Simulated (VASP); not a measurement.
# B8Rh15 (a cell with a defect) in VASP: a series of runs

The runs below take B8Rh15 (a cell with a defect) through single point, with PBE.

All numbers are computed with VASP 6.6.1; they aren't measurements. Logs are shortened: lines on timing, memory, paths and dates and some standing lists are left out, and cuts for length are marked.

### 1 The cell of the first run

The cell holds a defect, 23 atoms: a = 5.477 Å, b = 8.044 Å, c = 7.519 Å, α = 90.00°, β = 90.00°, γ = 90.00°.

### 2 Single point, PBE

Input file INCAR:

```
SYSTEM = B8Rh15
PREC = Accurate ; ENCUT = 420
EDIFF = 1E-6 ; ISMEAR = 0
SIGMA = 0.1 ; LREAL = .FALSE.
LASPH = .TRUE. ; NELM = 120
ALGO = Normal ; ISIF = 2
LWAVE = .FALSE. ; LCHARG = .FALSE.
GGA = PE ; NBANDS = 142
GGA_COMPAT = .FALSE.
```

Input file KPOINTS:

```
regular mesh
0
G
  3 2 2
  0 0 0
```

Input file POSCAR:

```
B8Rh15
1.0
    5.4771950000      0.0000000000      0.0000000000
    0.0000000000      8.0440000000      0.0000000000
    0.0000000000      0.0000000000      7.5185120000
Rh B
15 8
Direct
    0.1234376355      0.1242394331      0.6183426987
    0.4060470734      0.3801755346      0.1306476601
    0.6182494872      0.1242529836      0.8903552990
    0.9135150383      0.3697767280      0.3734500923
    0.0006729722      0.1242350820      0.1283478699
    0.5194615127      0.3648413725      0.6306517832
    0.5160482692      0.1242737444      0.3716382976
    1.0297174010      0.3719280209      0.8808092612
    0.4059822592      0.8683695922      0.1306839704
    0.5711120382      0.6243014669      0.8902129836
    0.9134708551      0.8786773993      0.3734277474
   -0.0612813676      0.6242294878      0.1311051974
    0.5195153724      0.8836802586      0.6306073595
    0.3108561956      0.6242513675      0.4023439744
    1.0296907450      0.8765272253      0.8808181725
    0.7417546755      0.1243192442      0.6072682999
    0.7866709146      0.3624327449      0.0970231876
    0.2299961933      0.1242209100      0.8970804329
    0.2879309574      0.3412058677      0.4055291792
    0.5178754819      0.6242647936      0.6246169455
    0.7866106648      0.8860220040      0.0969979166
    0.2219550336      0.6241404774      0.9679593515
    0.2878887825      0.9073249627      0.4055553812
```

Potentials or basis: VASP PAW PBE potentials, release 64 (Rh_pv, B).

The run is started by

```console
$ cat potpaw_PBE.64/Rh_pv/POTCAR potpaw_PBE.64/B/POTCAR > POTCAR
$ mpirun -np 1 vasp_std > vasp.out
```

OUTCAR:

```text
SYSTEM = B8Rh15
   PREC = Accurate
   ENCUT = 420
   EDIFF = 1E-6
   ISMEAR = 0
   LREAL = .FALSE.
   LASPH = .TRUE.
   NELM = 120
   ISIF = 2
   GGA = PE

 ion  position               nearest neighbor table
   1  0.123  0.124  0.618-  16 2.09  18 2.18  23 2.53  19 2.53   7 2.84   8 2.85  15 2.85  13 2.91
                             6 2.91   4 2.93  11 2.94
   2  0.406  0.380  0.131-  17 2.10  19 2.19  22 2.52   8 2.79   7 2.81  10 2.82  14 2.88   3 2.98
                             5 3.03  12 3.23   4 3.26   4 3.33
   3  0.618  0.124  0.890-  18 2.13  16 2.23  17 2.63  21 2.63   5 2.75   6 2.80  13 2.80   2 2.98
                             9 2.98   8 3.01  15 3.01
   4  0.914  0.370  0.373-  19 2.08  17 2.19   5 2.74  12 2.74   6 2.90   1 2.93   7 2.94  14 3.00
                             2 3.26   2 3.33
   5  0.001  0.124  0.128-  18 2.15  17 2.26  21 2.26   8 2.73  15 2.73   4 2.74  11 2.74   3 2.75
                             9 3.03   2 3.03   7 3.22   7 3.36
   6  0.519  0.365  0.631-  20 2.09  19 2.12  16 2.29   7 2.75   3 2.80  10 2.87   4 2.90   1 2.91
                            14 2.93   8 3.28
   7  0.516  0.124  0.372-  16 2.16  19 2.16  23 2.16  13 2.75   6 2.75   9 2.81   2 2.81   1 2.84
                             4 2.94  11 2.94   5 3.22   5 3.36
   8  0.030  0.372  0.881-  17 2.10  18 2.28  22 2.38   5 2.73   2 2.79  12 2.81   1 2.85   3 3.01
                            10 3.23   6 3.28
   9  0.406  0.868  0.131-  21 2.10  23 2.19  22 2.52  15 2.79   7 2.81  10 2.82  14 2.88   3 2.98
                             5 3.03  12 3.23  11 3.26  11 3.33
  10  0.571  0.624  0.890-  22 2.00  20 2.02  12 2.71   9 2.82   2 2.82  13 2.87   6 2.87  15 3.23
                             8 3.23
  11  0.913  0.879  0.373-  23 2.08  21 2.19   5 2.74  12 2.74  13 2.90   1 2.94   7 2.94  14 3.00
                             9 3.26   9 3.33
  12  0.939  0.624  0.131-  22 1.98  17 2.28  21 2.28  10 2.71  11 2.74   4 2.74  15 2.81   8 2.81
                            14 2.88   2 3.23   9 3.23
  13  0.520  0.884  0.631-  20 2.09  23 2.12  16 2.29   7 2.75   3 2.80  10 2.87  11 2.90   1 2.91
                            14 2.93  15 3.28
  14  0.311  0.624  0.402-  20 2.02  19 2.28  23 2.28   9 2.88   2 2.88  12 2.88   6 2.93  13 2.93
                            11 3.00   4 3.00
  15  0.030  0.877  0.881-  21 2.10  18 2.28  22 2.38   5 2.73   9 2.79  12 2.81   1 2.85   3 3.01
                            10 3.23  13 3.28
  16  0.742  0.124  0.607-   1 2.09   7 2.16   3 2.23   6 2.29  13 2.29
  17  0.787  0.362  0.097-   8 2.10   2 2.10   4 2.19   5 2.26  12 2.28   3 2.63
  18  0.230  0.124  0.897-   3 2.13   5 2.15   1 2.18  15 2.28   8 2.28
  19  0.288  0.341  0.406-   4 2.08   6 2.12   7 2.16   2 2.19  14 2.28   1 2.53
  20  0.518  0.624  0.625-  10 2.02  14 2.02  13 2.09   6 2.09
  21  0.787  0.886  0.097-  15 2.10   9 2.10  11 2.19   5 2.26  12 2.28   3 2.63
  22  0.222  0.624  0.968-  12 1.98  10 2.00   8 2.38  15 2.38   2 2.52   9 2.52
  23  0.288  0.907  0.406-  11 2.08  13 2.12   7 2.16   9 2.19  14 2.28   1 2.53

  LATTYP: Found a simple orthorhombic cell.
 ALAT       =     5.4771950000
 B/A-ratio  =     1.3726938698
 C/A-ratio  =     1.4686349491

  Lattice vectors:

 A1 = (  -5.4771950000,   0.0000000000,   0.0000000000)
 A2 = (   0.0000000000,   0.0000000000,   7.5185120000)
 A3 = (   0.0000000000,   8.0440000000,   0.0000000000)

Analysis of symmetry for initial positions (statically):
=====================================================================
 Subroutine PRICEL returns:
 Original cell was already a primitive cell.

 Routine SETGRP: Setting up the symmetry group for a
 simple orthorhombic supercell.

 Subroutine GETGRP returns: Found  1 space group operations
 (whereof  1 operations were pure point group operations)
 out of a pool of  8 trial point group operations.

The static configuration has the point symmetry C_1 .

Analysis of symmetry for dynamics (positions and initial velocities):
=====================================================================
 Subroutine PRICEL returns:
 Original cell was already a primitive cell.

 Routine SETGRP: Setting up the symmetry group for a
 simple orthorhombic supercell.

 Subroutine GETGRP returns: Found  1 space group operations
 (whereof  1 operations were pure point group operations)
 out of a pool of  8 trial point group operations.

The dynamic configuration has the point symmetry C_1 .

 Subroutine INISYM returns: Found  1 space group operations
 (whereof  1 operations are pure point group operations),
 and found     1 'primitive' translations

----------------------------------------------------------------------------------------

                                     Primitive cell

  volume of cell :     331.2548
[... 72 lines left out ...]
     0.000000000  0.062158130  0.000000000     0.000000000  0.500000000  0.000000000
     0.000000000  0.000000000  0.066502521     0.000000000  0.000000000  0.500000000

  Length of vectors
     0.060858402  0.062158130  0.066502521

  Shift w.r.t. Gamma in fractional coordinates (k-lattice)
     0.000000000  0.000000000  0.000000000

 Subroutine IBZKPT returns following result:
 ===========================================

 Found      8 irreducible k-points:

 Following reciprocal coordinates:
            Coordinates               Weight
  0.000000  0.000000  0.000000      1.000000
  0.333333  0.000000  0.000000      2.000000
  0.000000  0.500000  0.000000      1.000000
  0.333333  0.500000  0.000000      2.000000
  0.000000  0.000000  0.500000      1.000000
  0.333333  0.000000  0.500000      2.000000
  0.000000  0.500000  0.500000      1.000000
  0.333333  0.500000  0.500000      2.000000
   k-points           NKPTS =      8   k-points in BZ     NKDIM =      8   number of bands    NBANDS=    142
   number of dos      NEDOS =    301   number of ions     NIONS =     23
   total plane-waves  NPLWV = 108000
   dimension x,y,z NGX =    40 NGY =   54 NGZ =   50
   dimension x,y,z NGXF=    80 NGYF=  108 NGZF=  100
   ions per type =              15   8
   NGX,Y,Z   is equivalent  to a cutoff of  12.14, 11.16, 11.06 a.u.
   NGXF,Y,Z  is equivalent  to a cutoff of  24.28, 22.32, 22.11 a.u.
 SYSTEM =  B8Rh15
   PREC   = accura    normal or accurate (medium, high low for compatibility)
   ISTART =      0    job   : 0-new  1-cont  2-samecut
   ICHARG =      2    charge: 1-file 2-atom 10-const
   ISPIN  =      1    spin polarized calculation?
   LNONCOLLINEAR =      F non collinear calculations
   LSORBIT =      F    spin-orbit coupling
   LASPH  =      T    aspherical Exc in radial PAW
   ENCUT  =  420.0 eV  30.87 Ry    5.56 a.u.   9.15 13.44 12.56*2*pi/ulx,y,z
   NELM   =    120;   NELMIN=  2; NELMDL= -5     # of ELM steps
   EDIFF  = 0.1E-05   stopping-criterion for ELM
   LREAL  =      F    real-space projection
   EDIFFG = 0.1E-04   stopping-criterion for IOM
   NSW    =      0    number of steps for IOM
   IBRION =     -1    ionic relax: 0-MD 1-quasi-New 2-CG
   NFREE  =      0    steps in history (QN), initial steepest desc. (CG)
   ISIF   =      2    stress and relaxation
   ISYM   =      2    0-nonsym 1-usesym 2-fastsym
   POTIM  = 0.5000    time-step for ionic-motion
   TEBEG  =    0.0;   TEEND  =   0.0 temperature during run
   PSTRESS=    0.0 pullay stress
   NELECT =     249.0000    total number of electrons
   NUPDOWN=      -1.0000    fix difference up-down
   EMIN   =  10.00;   EMAX   =-10.00  energy-range for DOS
   EFERMI =   0.00;   METHOD = LEGACY
   ISMEAR =     0;   SIGMA  =   0.10  broadening in eV -4-tet -1-fermi 0-gaus
   EFERMI_NEDOS =   21; number of points for ismear=-14 and -15
   IALGO  =     38    algorithm
   IMIX   =      4    mixing-type and parameters
     AMIX     =   0.40;   BMIX     =  1.00
     AMIX_MAG =   1.60;   BMIX_MAG =  1.00
  volume/ion in A,a.u.               =      14.40        97.19
  Fermi-wavevector in a.u.,A,eV,Ry     =   1.488517  2.812890 30.146208  2.215684
  Thomas-Fermi vector in A             =   2.601542
   LORBIT       =      0    0 simple, 1 ext, 2 COOP (PROOUT), +10 PAW based schemes
   GGA     = PE    functional components
   LHFCALC =     F    Hartree Fock is set to
   AEXX    =    0.0000 exact exchange contribution
   IVDW    =     0    specifies the selected vdW correction
   LEPSILON=     F    determine dielectric tensor
   LRPA    =     F    only Hartree local field effects (RPA)
 non-spin polarized calculation
 Gauss-broadening in eV      SIGMA  =   0.10
  energy-cutoff  :      420.00
  volume of cell :      331.25
 maximum number of plane-waves:      6512
 NGX is ok and might be reduce to    40
   NGX = 19   NGY = 27   NGZ = 25

 number of electron     248.9999970 magnetization

 Free energy of the ion-electron system (eV)
  ---------------------------------------------------
  ext. energy  EPLUGINS =         0.00000000
  ---------------------------------------------------
  free energy    TOTEN  =      -161.84452115 eV

  energy without entropy =     -161.73939200  energy(sigma->0) =     -161.79195658

 E-fermi :   7.2447     XC(G=0): -12.0432

 val. band max:        7.2193183606   @ k =   0.0000   0.0000   0.0000
 cond. band min:       7.2570031971   @ k =   0.0000   0.5000   0.0000
 fundamental gap:      0.0376848365
 Fermi energy:         7.2447434894

 k-point     1 :       0.0000    0.0000    0.0000
  band No.  band energies     occupation
      1     -39.1527      2.00000
      2     -39.1270      2.00000
      3     -39.0904      2.00000
      4     -39.0543      2.00000
      5     -39.0397      2.00000
      6     -39.0077      2.00000
[... 1101 lines left out ...]
    135       9.2933      0.00000
    136       9.5737      0.00000
 [bands above 136 left out]

------------------------ aborting loop because EDIFF is reached ----------------------------------------

  FORCE on cell =-STRESS in cart. coord.  units (eV):
  Direction    XX          YY          ZZ          XY          YZ          ZX
  --------------------------------------------------------------------------------------
  -------------------------------------------------------------------------------------
  Total      -42.2945500    -38.0303254    -34.2642159     -0.0021145     -0.0042353     -0.3504859
  in kB     -204.5657058   -183.9409653   -165.7254542     -0.0102271     -0.0204851     -1.6951921
  external PRESSURE =    -184.7440418 kB  Pullay stress =       0.0000000 kB

 VOLUME and BASIS-vectors are now :
 -----------------------------------------------------------------------------
  energy-cutoff  :      420.00
  volume of cell :      331.25
      direct lattice vectors                 reciprocal lattice vectors
     5.477195000  0.000000000  0.000000000     0.182575205  0.000000000  0.000000000
     0.000000000  8.044000000  0.000000000     0.000000000  0.124316261  0.000000000
     0.000000000  0.000000000  7.518512000     0.000000000  0.000000000  0.133005041

 POSITION                                       TOTAL-FORCE (eV/Angst)
 -----------------------------------------------------------------------------------
      0.67609      0.99938      4.64902         0.007770     -0.000420     -0.010729
      2.22400      3.05813      0.98228        -0.005068      0.002763     -0.014306
      3.38627      0.99949      6.69415         0.011725     -0.000328      0.017239
      5.00350      2.97448      2.80779        -0.016317      0.006597      0.021884
      0.00369      0.99935      0.96499         0.010972     -0.000367      0.022773
      2.84519      2.93478      4.74156         0.003350     -0.013341     -0.000885
[... 15 lines left out ...]
      1.21569      5.02059      7.27761         0.000303     -0.000012      0.036329
      1.57682      7.29852      3.04917         0.002857      0.007373      0.004529
 -----------------------------------------------------------------------------------
    total drift:                               -0.000174      0.001194      0.001350

  FREE ENERGIE OF THE ION-ELECTRON SYSTEM (eV)
  ---------------------------------------------------
  free  energy   TOTEN  =      -161.8445211528 eV

  energy  without entropy=     -161.7393920044  energy(sigma->0) =     -161.79195658
```

It took 18 min on 1 thread of Intel Xeon 8259CL, shared host; peak memory 0.42 GiB.

Results:

```yaml
Free_energy: -161.8445 eV
Pressure: -18.5 GPa
Largest_force: 0.121 eV/Å
Band_gap_on_the_k_mesh: zero (an odd number of electrons rules out a gap without spin polarisation)
```

Forces in eV/Å, atoms in the order of the input:
```
Rh   0.008  0.000 -0.011
Rh  -0.005  0.003 -0.014
Rh   0.012  0.000  0.017
Rh  -0.016  0.007  0.022
Rh   0.011  0.000  0.023
Rh   0.003 -0.013 -0.001
Rh   0.012  0.000 -0.006
Rh  -0.003 -0.015  0.002
Rh  -0.004 -0.003 -0.015
Rh   0.033  0.000  0.018
Rh  -0.016 -0.007  0.022
Rh  -0.042  0.000  0.026
Rh   0.004  0.014 -0.001
Rh   0.002  0.000 -0.121
Rh  -0.003  0.016  0.002
B   -0.017  0.000  0.003
B    0.006 -0.012 -0.006
B   -0.001  0.000 -0.003
B    0.003 -0.007  0.005
B    0.003  0.000  0.002
B    0.007  0.012 -0.006
B    0.000  0.000  0.036
B    0.003  0.007  0.005
```

Caveat: the k points lie up to 0.42 Å⁻¹ apart, too coarse for converged energies and pressures of a metal.

### 3 Single point, PBE

Input file INCAR:

```
PREC = Accurate
ENCUT = 420
EDIFF = 1E-6
ISMEAR = 0
SIGMA = 0.1
LREAL = F
LASPH = T
NELM = 120
ALGO = Normal
ISIF = 2
LWAVE = F
LCHARG = F
GGA = PE
NBANDS = 142
GGA_COMPAT = F
```

Input file KPOINTS:

```
Automatic mesh
0
Gamma
  3 2 2
```

Input file POSCAR:

```
B8Rh15
1.0
    5.4771950000      0.0000000000      0.0000000000
    0.0000000000      8.0440000000      0.0000000000
    0.0000000000      0.0000000000      7.5185120000
Rh B
15 8
Direct
    0.1287376111      0.1243226007      0.6167873377
    0.4004995258      0.3691495525      0.1303276499
    0.6045506870      0.1243454749      0.8845969788
    0.9139170689      0.3644613376      0.3738002945
   -0.0145567211      0.1242953754      0.1149609125
    0.5340304663      0.3674998757      0.6294584620
    0.5155036474      0.1243106663      0.3725638797
    1.0277569084      0.3832380656      0.8668808403
    0.4004736001      0.8795308304      0.1302385366
    0.5753771776      0.6242991049      0.9005803276
    0.9139121393      0.8841660865      0.3738383340
   -0.0291201975      0.6243313028      0.1338186333
    0.5339324234      0.8811494281      0.6295008906
    0.1914852402      0.6242907757      0.5561450191
    1.0276995798      0.8653815266      0.8668295003
    0.7476858136      0.1242768523      0.6015000043
    0.7894524478      0.3757904028      0.0922360701
    0.2216176346      0.1240953506      0.8974739949
    0.2849763428      0.3468879910      0.4152727295
    0.5489118061      0.6243264545      0.6289306980
    0.7894316343      0.8728372700      0.0922620061
    0.1963220225      0.6242993536      0.9117084604
    0.2849602762      0.9017896569      0.4152453305
```

Potentials or basis: VASP PAW PBE potentials, release 64 (Rh_pv, B).

The run is started by

```console
$ cat potpaw_PBE.64/Rh_pv/POTCAR potpaw_PBE.64/B/POTCAR > POTCAR
$ mpirun -np 1 vasp_std > vasp.out
```

OUTCAR:

```text
PREC = Accurate
   ENCUT = 420
   EDIFF = 1E-6
   ISMEAR = 0
   LREAL = F
   LASPH = T
   NELM = 120
   ISIF = 2
   GGA = PE

 ion  position               nearest neighbor table
   1  0.129  0.124  0.617-  16 2.09  18 2.17  23 2.50  19 2.50   7 2.80  15 2.86   8 2.86  11 2.91
                             4 2.91  13 2.96   6 2.96   3 3.29
   2  0.400  0.369  0.130-  17 2.15  19 2.24   7 2.76   8 2.85  10 2.85   3 2.92   5 3.01  12 3.12
                             4 3.23   4 3.36
   3  0.605  0.124  0.885-  18 2.10  16 2.27   5 2.71  17 2.75  21 2.75   6 2.77  13 2.77   9 2.92
                             2 2.92   8 3.12  15 3.12   1 3.29
   4  0.914  0.364  0.374-  19 2.06  17 2.23  16 2.74   5 2.77  12 2.78   6 2.83   1 2.91   7 2.91
                            14 2.93   2 3.23   2 3.36
[... 1371 lines left out ...]

 VOLUME and BASIS-vectors are now :
 -----------------------------------------------------------------------------
  energy-cutoff  :      420.00
  volume of cell :      331.25
      direct lattice vectors                 reciprocal lattice vectors
     5.477195000  0.000000000  0.000000000     0.182575205  0.000000000  0.000000000
     0.000000000  8.044000000  0.000000000     0.000000000  0.124316261  0.000000000
     0.000000000  0.000000000  7.518512000     0.000000000  0.000000000  0.133005041

 POSITION                                       TOTAL-FORCE (eV/Angst)
 -----------------------------------------------------------------------------------
      0.70512      1.00005      4.63732         0.011463      0.000062     -0.002791
      2.19361      2.96944      0.97987        -0.004726     -0.001373     -0.001797
      3.31124      1.00024      6.65085         0.007386      0.000183      0.016711
      5.00570      2.93173      2.81042        -0.014966      0.001729      0.000863
      5.39746      0.99983      0.86434        -0.002908     -0.000082      0.009737
      2.92499      2.95617      4.73259         0.003027     -0.009374      0.003551
[... 15 lines left out ...]
      1.07529      5.02186      6.85469         0.003111      0.000291      0.004450
      1.56078      7.25400      3.12203         0.009245      0.001462      0.001621
 -----------------------------------------------------------------------------------
    total drift:                               -0.001901      0.001154      0.000572

  FREE ENERGIE OF THE ION-ELECTRON SYSTEM (eV)
  ---------------------------------------------------
  free  energy   TOTEN  =      -161.0036456858 eV

  energy  without entropy=     -160.9113792625  energy(sigma->0) =     -160.95751247
```

Wall time 18 min (1 thread of Intel Xeon 8259CL, shared host); peak memory 0.42 GiB.

What came out:

| Item | Value |
| --- | --- |
| Free energy | -161.0036 eV |
| Pressure | -20.6 GPa |
| Largest force | 0.043 eV/Å |
| Band gap on the k mesh | zero (an odd number of electrons rules out a gap without spin polarisation) |

Forces on the atoms (eV/Å):
```
Rh   0.011  0.000 -0.003
Rh  -0.005 -0.001 -0.002
Rh   0.007  0.000  0.017
Rh  -0.015  0.002  0.001
Rh  -0.003  0.000  0.010
Rh   0.003 -0.009  0.004
Rh   0.006  0.000 -0.005
Rh  -0.004 -0.012 -0.005
Rh  -0.005  0.001 -0.002
Rh   0.018  0.000  0.010
Rh  -0.015 -0.002  0.001
Rh  -0.012  0.000  0.017
Rh   0.003  0.009  0.004
Rh  -0.034  0.000 -0.026
Rh  -0.004  0.012 -0.004
B   -0.006  0.000 -0.009
B   -0.004 -0.007  0.000
B    0.003  0.000 -0.003
B    0.009 -0.001  0.002
B    0.036  0.000 -0.011
B   -0.004  0.007  0.000
B    0.003  0.000  0.004
B    0.009  0.001  0.002
```

Levels at points of the mesh, in eV from the Fermi level:
| k point | band 121 | band 122 | band 123 | band 124 | band 125 | band 126 | band 127 | band 128 |
| --- | --- | --- | --- | --- | --- | --- | --- | --- |
| (0.00, 0.00, 0.00) | -0.27 | -0.23 | -0.15 | -0.11 | 0.04 | 0.07 | 0.26 | 0.30 |
| (0.00, 0.50, 0.00) | -0.28 | -0.22 | -0.16 | -0.09 | -0.06 | 0.11 | 0.22 | 0.31 |
| (0.00, 0.00, 0.50) | -0.31 | -0.28 | -0.21 | -0.09 | 0.09 | 0.22 | 0.31 | 0.36 |
| (0.00, 0.50, 0.50) | -0.40 | -0.36 | -0.22 | -0.18 | 0.27 | 0.49 | 0.52 | 0.62 |

Caveat: the k points lie up to 0.42 Å⁻¹ apart, too coarse for converged energies and pressures of a metal.
